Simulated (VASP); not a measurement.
Input of a VASP 6.6.1 run:

The input POSCAR:

```
Pa
1.0
   -1.9625000000      1.9625000000      1.6190000000
    1.9625000000     -1.9625000000      1.6190000000
    1.9625000000      1.9625000000     -1.6190000000
Pa
1
Direct
    0.0000000000      0.0000000000      0.0000000000
```

INCAR.step1

```
PREC     = Accurate       # precision mode
ENCUT    = 600            # plane-wave cutoff, eV
EDIFF    = 1E-8           # SCF threshold, eV
ISMEAR   = -5             # smearing method
SIGMA    = 0.1            # smearing width, eV
LREAL    = F              # projectors in reciprocal space
LASPH    = T              # aspherical terms in the spheres
NELM     = 100            # most SCF steps
ALGO     = Normal         # electronic algorithm
ISIF     = 3              # what is computed and relaxed
LWAVE    = F              # write WAVECAR
LCHARG   = F              # write CHGCAR
GGA      = 91             # functional
MAXMIX   = 5            
IBRION   = 2              # ionic algorithm
NSW      = 40             # ionic steps
EDIFFG   = -0.002         # ionic threshold
```

INCAR.step2

```
PREC     = Accurate       # precision mode
ENCUT    = 600            # plane-wave cutoff, eV
EDIFF    = 1E-8           # SCF threshold, eV
ISMEAR   = -5             # smearing method
SIGMA    = 0.1            # smearing width, eV
LREAL    = F              # projectors in reciprocal space
LASPH    = T              # aspherical terms in the spheres
NELM     = 100            # most SCF steps
ALGO     = Normal         # electronic algorithm
ISIF     = 2              # what is computed and relaxed
LWAVE    = F              # write WAVECAR
LCHARG   = F              # write CHGCAR
GGA      = 91             # functional
MAXMIX   = 5            
IBRION   = 6              # ionic algorithm
NFREE    = 2            
POTIM    = 0.015          # step
NSW      = 1              # ionic steps
```

File KPOINTS:

```
Automatic mesh
0
Gamma
  8 8 8
```

Potentials or basis: VASP PAW PBE potentials, release 64 (Pa).

Command:

```sh
$ cat potpaw_PBE.64/Pa/POTCAR > POTCAR
$ cp INCAR.step1 INCAR
$ mpirun -np 1 vasp_std > vasp.out
$ cp CONTCAR POSCAR
$ cp INCAR.step2 INCAR
$ mpirun -np 1 vasp_std > vasp.out
```

**Question.** What does it give for the space group after relaxing (to 0.1 Å)?

**Answer.** I4/mmm (No. 139).

**Question.** What does it give for the relaxed cell?

**Answer.** a = 3.218 Å, b = 3.218 Å, c = 3.218 Å, α = 104.19°, β = 104.19°, γ = 120.65°.

The path:
```tsv
step	energy change (eV)	largest force (eV/Å)	pressure (GPa)	volume (Å³)
1	0.0000	0.0000	-0.03	24.94
2	-0.0013	0.0000	0.00	24.93
3	-0.0016	0.0000	0.01	24.92
4	-0.0020	0.0000	0.03	24.91
5	-0.0020	0.0000	0.03	24.91
6	-0.0019	0.0000	-0.04	24.93
7	-0.0019	0.0000	0.00	24.91
8	-0.0019	0.0000	0.00	24.91
```

Caveat: the PAW data sets were made with another functional, which shifts forces and pressure a little.

The PW91 phonon run behind this needed 3.3 min (wall time) on one MPI rank of Intel Xeon Platinum 8559C (Emerald Rapids). The host was shared with other jobs, which can slow a run.
